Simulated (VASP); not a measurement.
A run of VASP 6.6.1 is set up as follows.

File POSCAR:

```
ScSi2
1.0
    3.9231235476      0.0000000000      0.0000000000
   -1.9615617738      3.3975246544      0.0000000000
    0.0000000000      0.0000000000      3.4578346675
Sc Si
1 2
Direct
    0.0000000000      0.0000000000      0.0000000000
    0.6666666667      0.3333333333      0.5000000000
    0.3333333333      0.6666666667      0.5000000000
```

The input INCAR.step1:

```
PREC = Accurate ; ENCUT = 520
ISMEAR = -1 ; SIGMA = 0.05
LREAL = False ; LASPH = True
NELM = 100 ; NBANDS = 16
GGA = PE ; ALGO = Normal
EDIFF = 1E-4 ; LWAVE = True
LCHARG = False
```

INCAR.step2

```
PREC = Accurate ; ENCUT = 520
EDIFF = 1E-6 ; ISMEAR = -1
SIGMA = 0.05 ; LREAL = False
LASPH = True ; NELM = 100
ALGO = Normal ; ISIF = 2
LWAVE = False ; LCHARG = False
METAGGA = R2SCAN ; LMIXTAU = True
NBANDS = 16 ; ISTART = 1
```

KPOINTS

```
regular mesh
0
Gamma
  8 8 7
```

Potentials or basis: VASP PAW PBE potentials, release 64 (Sc_sv, Si).

Run with:

```sh
$ cat potpaw_PBE.64/Sc_sv/POTCAR potpaw_PBE.64/Si/POTCAR > POTCAR
$ cp INCAR.step1 INCAR
$ mpirun -np 1 vasp_std > vasp.out
$ cp INCAR.step2 INCAR
$ mpirun -np 1 vasp_std > vasp.out
```

(1) Estimate the pressure.

(2) What does it give for the band gap on the k mesh?

Results:

(1) 10.3 GPa.

(2) zero (an odd number of electrons rules out a gap without spin polarisation).

Caveat: the cell stands under pressure; the PAW data sets were made with another functional, which shifts forces and pressure a little; an odd number of electrons without spin polarisation forces a metal; a magnetic or distorted state may lie lower.

Time and hardware: a run of the r2SCAN single point behind this (3 atoms in its input) took 54 s on one MPI rank of Intel Xeon 6975P-C (Granite Rapids). The host was shared with other jobs, which can slow a run.
